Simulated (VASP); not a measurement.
Here is a VASP 6.6.1 calculation.

Contents of INCAR:

```
PREC = Accurate ; ENCUT = 600
EDIFF = 1E-7 ; ISMEAR = 0
SIGMA = 0.2 ; LREAL = F
LASPH = T ; NELM = 120
ALGO = Normal ; ISIF = 3
LWAVE = F ; LCHARG = F
GGA = PE ; IBRION = 2
NSW = 36 ; EDIFFG = -0.08
GGA_COMPAT = F ; NELMIN = 4
```

KPOINTS

```
regular mesh
0
Gamma
  4 4 4
```

Contents of POSCAR:

```
Si4C
1.0
    5.0360240700      0.0000000000      0.0000000000
   -2.5180120300      4.3613247800      0.0000000000
    0.0000000000      0.0000000000      3.9302081200
Si C
4 1
Direct
    0.5000000000      0.0000000000      0.0000000000
    0.0000000000      0.5000000000      0.0000000000
    0.5000000000      0.5000000000      0.0000000000
    0.0000000000      0.0000000000      0.5000000000
    0.0000000000      0.0000000000      0.0000000000
```

Potentials or basis: VASP PAW PBE potentials, release 64 (Si, C).

Launch:

```bash
$ cat potpaw_PBE.64/Si/POTCAR potpaw_PBE.64/C/POTCAR > POTCAR
$ mpirun -np 1 vasp_std > vasp.out
```

Task: What does it give for the space group after relaxing (to 0.1 Å)?

Result: P6/mmm (No. 191).

Task: What does it give for the band gap on the k mesh?

Result: Zero (bands 10 and 11 overlap by 2.01 eV).

Final structure:
```
CELL_PARAMETERS angstrom
5.14741 0.00000 0.00000
-2.57371 4.45779 0.00000
0.00000 0.00000 3.53326
ATOMIC_POSITIONS crystal
Si 0.50000 0.00000 0.00000
Si 0.00000 0.50000 0.00000
Si 0.50000 0.50000 0.00000
Si 0.00000 0.00000 0.50000
C 0.00000 0.00000 0.00000
```

Caveat: the k points lie up to 0.44 Å⁻¹ apart in the final cell, too coarse for converged energies and pressures of a metal.

The PBE cell relaxation behind this (5 atoms in its input) took 3.1 min of wall time on one MPI rank of Intel Xeon 8481C. The host was shared with other jobs.
